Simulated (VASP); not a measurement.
# KPrBr4 (P4/mmm) in VASP: elastic constants with PBE

Aim: the elastic constants of KPrBr4 with PBE.

Program: VASP 6.6.1. These are calculated values, not measurements. Logs are shortened: lines on timing, memory, paths and dates and some standing lists are left out, and cuts for length are marked.

## 1. The cell of the first run

It takes space group P4/mmm (No. 123, tetragonal). Conventional cell: a = 5.149 Å, b = 5.149 Å, c = 7.889 Å, α = 90.00°, β = 90.00°, γ = 90.00°. K (site symmetry 4/mmm) has 8 Br at 3.38 Å within 4.4 Å. Pr (site symmetry 4/mmm) has 8 Br at 3.11 Å within 4.1 Å. Within 4.1 Å of Br (site symmetry 2mm) lie 2 Pr at 3.11 Å and 2 K at 3.38 Å and 5 Br at 3.50 to 3.64 Å.

## 2. Elastic constants, PBE

File INCAR:

```
SYSTEM = KPrBr4
PREC = Accurate
ENCUT = 500
EDIFF = 1E-8
ISMEAR = 0
SIGMA = 0.01
LREAL = .FALSE.
LASPH = .TRUE.
NELM = 200
ALGO = Normal
ISIF = 3
LWAVE = .FALSE.
LCHARG = .TRUE.
GGA = PE
IBRION = 6
NFREE = 2
POTIM = 0.015
NSW = 1
GGA_COMPAT = .FALSE.
LMAXMIX = 6
KPAR = 4
```

File KPOINTS:

```
regular mesh
0
G
  6 6 4
  0 0 0
```

File POSCAR:

```
KPrBr4
1.0
    5.1492955084      0.0000000000      0.0000000000
    0.0000000000      5.1492955084      0.0000000000
    0.0000000000      0.0000000000      7.8887194943
K Pr Br
1 1 4
Direct
    0.5000000000      0.5000000000      0.5000000000
    0.0000000000      0.0000000000      0.0000000000
    0.5000000000      0.0000000000      0.7784038853
    0.0000000000      0.5000000000      0.2215961147
    0.5000000000      0.0000000000      0.2215961147
    0.0000000000      0.5000000000      0.7784038853
```

Potentials or basis: VASP PAW PBE potentials, release 64 (K_sv, Pr_3, Br), 4f in core.

Command:

```console
$ cat potpaw_PBE.64/K_sv/POTCAR potpaw_PBE.64/Pr_3/POTCAR potpaw_PBE.64/Br/POTCAR > POTCAR
$ mpirun -np 4 vasp_std > vasp.out
```

OUTCAR:

```text
SYSTEM = KPrBr4
   PREC = Accurate
   ENCUT = 500
   EDIFF = 1E-8
   ISMEAR = 0
   LREAL = .FALSE.
   LASPH = .TRUE.
   NELM = 200
   ISIF = 3
   GGA = PE
   IBRION = 6
   NFREE = 2
   POTIM = 0.015
   NSW = 1

 ion  position               nearest neighbor table
   1  0.500  0.500  0.500-
   2  0.000  0.000  0.000-   3 3.11   4 3.11   5 3.11   6 3.11   4 3.11   6 3.11   3 3.11   5 3.11

   3  0.500  0.000  0.778-   2 3.11   2 3.11
   4  0.000  0.500  0.222-   2 3.11   2 3.11
   5  0.500  0.000  0.222-   2 3.11   2 3.11
   6  0.000  0.500  0.778-   2 3.11   2 3.11

  LATTYP: Found a simple tetragonal cell.
 ALAT       =     5.1492955084
 C/A-ratio  =     1.5319997622

  Lattice vectors:

 A1 = (   5.1492955084,   0.0000000000,   0.0000000000)
 A2 = (   0.0000000000,   5.1492955084,   0.0000000000)
 A3 = (   0.0000000000,   0.0000000000,   7.8887194943)

Analysis of symmetry for initial positions (statically):
=====================================================================
 Subroutine PRICEL returns:
 Original cell was already a primitive cell.

 Routine SETGRP: Setting up the symmetry group for a
 simple tetragonal supercell.

 Subroutine GETGRP returns: Found 16 space group operations
 (whereof 16 operations were pure point group operations)
 out of a pool of 16 trial point group operations.

The static configuration has the point symmetry D_4h.

Analysis of symmetry for dynamics (positions and initial velocities):
=====================================================================
 Subroutine PRICEL returns:
 Original cell was already a primitive cell.

 Routine SETGRP: Setting up the symmetry group for a
 simple tetragonal supercell.

[... 1128 lines left out ...]

  FORCE on cell =-STRESS in cart. coord.  units (eV):
  Direction    XX          YY          ZZ          XY          YZ          ZX
  --------------------------------------------------------------------------------------
  -------------------------------------------------------------------------------------
  Total       -0.1367356     -0.0732550     -0.1571743      0.0000000      0.0000000      0.0000000
  in kB       -1.0473457     -0.5611073     -1.2038987      0.0000000      0.0000000      0.0000000
  external PRESSURE =      -0.9374506 kB  Pullay stress =       0.0000000 kB
[... 21 lines left out ...]
  FREE ENERGIE OF THE ION-ELECTRON SYSTEM (eV)
  ---------------------------------------------------
  free  energy   TOTEN  =       -23.2844584641 eV

  energy  without entropy=      -23.2844584641  energy(sigma->0) =      -23.28445846

 INTERNAL STRAIN TENSORS FROM STRAINED CELLS
 ============================================

 INTERNAL STRAIN TENSOR FOR ION    1 for displacements in x,y,z  (eV/Angst):
          X           Y           Z          XY          YZ          ZX
  --------------------------------------------------------------------------------
  x     0.00000     0.00000     0.00000     0.00000     0.00000     0.00000
  y     0.00000    -0.00000    -0.00000    -0.00000     0.00000     0.00000
  z     0.00000     0.00000     0.00000     0.00000     0.00000     0.00000

 INTERNAL STRAIN TENSORS FROM DISPLACED ATOMS
 ============================================

 INTERNAL STRAIN TENSOR FOR ION    1 for displacements in x,y,z  (eV/Angst):
          X           Y           Z          XY          YZ          ZX
  --------------------------------------------------------------------------------
  x     0.00000     0.00000     0.00000     0.00000     0.00000     0.00000
  y     0.00000     0.00000     0.00000     0.00000     0.00000     0.00000
  z     0.00000     0.00000     0.00000     0.00000     0.00000     0.00000

 INTERNAL STRAIN TENSOR FOR ION    6 for displacements in x,y,z  (eV/Angst):
          X           Y           Z          XY          YZ          ZX
  --------------------------------------------------------------------------------
  x    -0.00000     0.00000    -0.00000     0.00000     0.00000    -1.69506
  y    -0.00000     0.00000     0.00000     0.00000     2.47833     0.00000
  z    -0.75227     3.54480     6.48270     0.00000     0.00000     0.00000

 Eigenvectors and eigenvalues of the dynamical matrix
 ----------------------------------------------------

   1 f  =    4.279812 THz    26.890849 2PiTHz  142.759145 cm-1    17.699870 meV
             X         Y         Z           dx          dy          dz
      2.574648  2.574648  3.944360    -0.000000    0.000000   -0.409302
      0.000000  0.000000  0.000000     0.000000   -0.000000    0.819649
      2.574648  0.000000  6.140610     0.000000   -0.000000   -0.200404
      0.000000  2.574648  1.748110     0.000000    0.000000   -0.200404
      2.574648  0.000000  1.748110    -0.000000   -0.000000   -0.200404
      0.000000  2.574648  6.140610     0.000000    0.000000   -0.200404
[... 145 lines left out ...]
  18 f/i=    0.003899 THz     0.024501 2PiTHz    0.130073 cm-1     0.016127 meV
             X         Y         Z           dx          dy          dz
      2.574648  2.574648  3.944360    -0.000000    0.000000   -0.280873
      0.000000  0.000000  0.000000    -0.000000    0.000000   -0.531148
      2.574648  0.000000  6.140610    -0.000000    0.000000   -0.399685
      0.000000  2.574648  1.748110    -0.000000    0.000000   -0.399685
      2.574648  0.000000  1.748110    -0.000000    0.000000   -0.399685
      0.000000  2.574648  6.140610    -0.000000    0.000000   -0.399685

--------------------------------------------------------------------------------------------------------

 ELASTIC MODULI CONTR FROM IONIC RELAXATION (kBar)
 Direction    XX          YY          ZZ          XY          YZ          ZX
 --------------------------------------------------------------------------------
 XX         -48.6343     25.7595    -53.1024      0.0000     -0.0000     -0.0000
 YY          25.7595    -48.6343    -53.1024      0.0000      0.0000     -0.0000
 ZZ         -53.1024    -53.1024   -246.5481      0.0000      0.0000     -0.0000
 XY           0.0000      0.0000      0.0000      0.0000      0.0000      0.0000
 YZ          -0.0000      0.0000      0.0000      0.0000    -35.2353      0.0000
 ZX          -0.0000     -0.0000     -0.0000      0.0000      0.0000    -35.2353
 --------------------------------------------------------------------------------

 TOTAL ELASTIC MODULI (kBar)
 Direction    XX          YY          ZZ          XY          YZ          ZX
 --------------------------------------------------------------------------------
 XX         463.8685    290.6798     95.7389      0.0000     -0.0000     -0.0000
 YY         290.6798    463.8685     95.7389      0.0000      0.0000     -0.0000
 ZZ          95.7389     95.7389    321.1993      0.0000      0.0000     -0.0000
 XY           0.0000      0.0000      0.0000    236.5058      0.0000      0.0000
 YZ          -0.0000      0.0000      0.0000      0.0000     55.7527      0.0000
 ZX          -0.0000     -0.0000     -0.0000      0.0000      0.0000     55.7528
 --------------------------------------------------------------------------------
```

stdout:

```text
POSCAR found type information on POSCAR K PrBr
 POSCAR found :  3 types and       6 ions
 scaLAPACK will be used
 LDA part: xc-table for (Slater+PW92), standard interpolation
 POSCAR, INCAR and KPOINTS ok, starting setup
 FFT: planning ... GRIDC
 FFT: planning ... GRID_SOFT
 FFT: planning ... GRID
 WAVECAR not read
 entering main loop
 Found     7 degrees of freedom:
 Adding 6 more for cell shape distortion
 Finite differences POTIM= 0.01500 DOF=  13
 bond charge predicted
 Finite differences progress:
 bond charge predicted
 Finite differences progress:
 bond charge predicted
 Finite differences progress:
 bond charge predicted
 Finite differences progress:
 bond charge predicted
 Finite differences progress:
 bond charge predicted
 Finite differences progress:
 bond charge predicted
 Finite differences progress:
 bond charge predicted
 Finite differences progress:
 bond charge predicted
 Finite differences progress:
 bond charge predicted
 Finite differences progress:
 bond charge predicted
 Finite differences progress:
 bond charge predicted
 Finite differences progress:
 bond charge predicted
 Finite differences progress:
 bond charge predicted
 Finite differences progress:
 bond charge predicted
 Finite differences progress:
 bond charge predicted
 Finite differences progress:
 bond charge predicted
 Finite differences progress:
 bond charge predicted
 Finite differences progress:
 bond charge predicted
 Finite differences progress:
 bond charge predicted
 Finite differences progress:
 bond charge predicted
 Finite differences progress:
 bond charge predicted
 Finite differences progress:
 bond charge predicted
 Finite differences progress:
 bond charge predicted
 Finite differences progress:
 bond charge predicted
 Finite differences progress:
 bond charge predicted
 Finite differences progress:
```

Run time: 54 min. Hardware: 4 MPI ranks of Intel Xeon Platinum 8259CL at 2.50GHz (Skylake/Cascade Lake), shared host; peak memory 0.7 GiB.

What came out:

```
Voigt bulk modulus                                      : 25 GPa
Highest phonon frequency at Γ, LO-TO splitting left out : 143 cm⁻¹
```

Phonon frequencies in cm⁻¹ (negative: imaginary):
| q point | frequencies |
| --- | --- |
| (0.000, 0.000, 0.000) | 0 0 0 37 50 50 51 51 91 91 105 114 115 115 118 118 133 143 |

Elastic tensor in Voigt notation (GPa, in the Cartesian axes of the cell as first typed):
```
46 29 10  0  0  0
29 46 10  0  0  0
10 10 32  0  0  0
 0  0  0  6  0  0
 0  0  0  0  6  0
 0  0  0  0  0 24
```

Clamped-ion elastic tensor (GPa):
```
51 26 15  0  0  0
26 51 15  0  0  0
15 15 57  0  0  0
 0  0  0  9  0  0
 0  0  0  0  9  0
 0  0  0  0  0 24
```

Caveat: spin-orbit coupling is left out, which moves the levels of the heavy elements; the 4f electrons are frozen in the core, so they carry no moment and show no levels; the run has no spin polarisation. Spin polarisation is off, so any magnetic state and its effect on volume and gap are missing.
